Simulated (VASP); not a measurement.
Wanted: the native input for a VASP 6.6.1 run.

```yaml
Task: relaxation of cell and atoms
Functional: PBE
Potentials_or_basis: VASP PAW PBE potentials, release 64 (Hf_pv, Si, O)
Cutoff: 800 eV
k_mesh: 6 × 6 × 4
Occupations: gaussian, width 0.1 eV
Spin: no spin polarisation
Dipole_correction: no
Second_try: timeout
Further_INCAR_settings: ALGO = Normal; EDIFF = 1e-07; IBRION = 2; EDIFFG = -0.04; NSW = 90; ISIF = 3
```

The structure of Hf2SiO6 lies in POSCAR:

```
Hf2SiO6
1.0
    2.4299587500     -4.2088120100      0.0000000000
    2.4299587500      4.2088120100      0.0000000000
    0.0000000000      0.0000000000      5.3216879600
Hf Si O
2 1 6
Direct
    0.5000000000      0.0000000000      0.8333333300
    0.0000000000      0.5000000000      0.1666666700
    0.5000000000      0.5000000000      0.5000000000
    0.2086053800      0.7913946200      0.0000000000
    0.4172107600      0.2086053800      0.6666666700
    0.7913946200      0.5827892400      0.3333333300
    0.7913946200      0.2086053800      0.0000000000
    0.5827892400      0.7913946200      0.6666666700
    0.2086053800      0.4172107600      0.3333333300
```

These files were run (other wordings do the same):

INCAR

```
  PREC = Accurate
  ENCUT = 800
  EDIFF = 1E-7
  ISMEAR = 0
  SIGMA = 0.1
  LREAL = F
  LASPH = T
  NELM = 120
  ALGO = Normal
  ISIF = 3
  LWAVE = F
  LCHARG = F
  GGA = PE
  IBRION = 2
  NSW = 90
  EDIFFG = -0.04
  GGA_COMPAT = F
  NELMIN = 4
  KPAR = 8
```

KPOINTS

```
Automatic mesh
0
Gamma
  6 6 4
```

Potentials or basis: VASP PAW PBE potentials, release 64 (Hf_pv, Si, O).

Command:

```bash
$ cat potpaw_PBE.64/Hf_pv/POTCAR potpaw_PBE.64/Si/POTCAR potpaw_PBE.64/O/POTCAR > POTCAR
$ mpirun -np 8 vasp_std > vasp.out
```

It gave:

- Relaxed volume: 20.84 Å³/atom
- Relaxed cell: a = 5.735 Å, b = 5.735 Å, c = 6.395 Å, α = 90.00°, β = 90.00°, γ = 116.88°
- Space group after relaxing (to 0.1 Å): C222 (No. 21)
- Pressure after relaxing: -0.1 GPa
- Largest force after relaxing: 0.022 eV/Å
- Band gap on the k mesh: 4.63 eV (least direct gap 4.80 eV)

Caveat: the volume moved by over 15 % at a fixed basis, so the end points are rough; spin-orbit coupling is left out, which moves the levels of the heavy elements.

Run time: 42 min on 8 MPI ranks on Intel(R) Xeon(R) Platinum 8488C (Sapphire Rapids), with other jobs on the host, peak memory 0.57 GiB a rank.
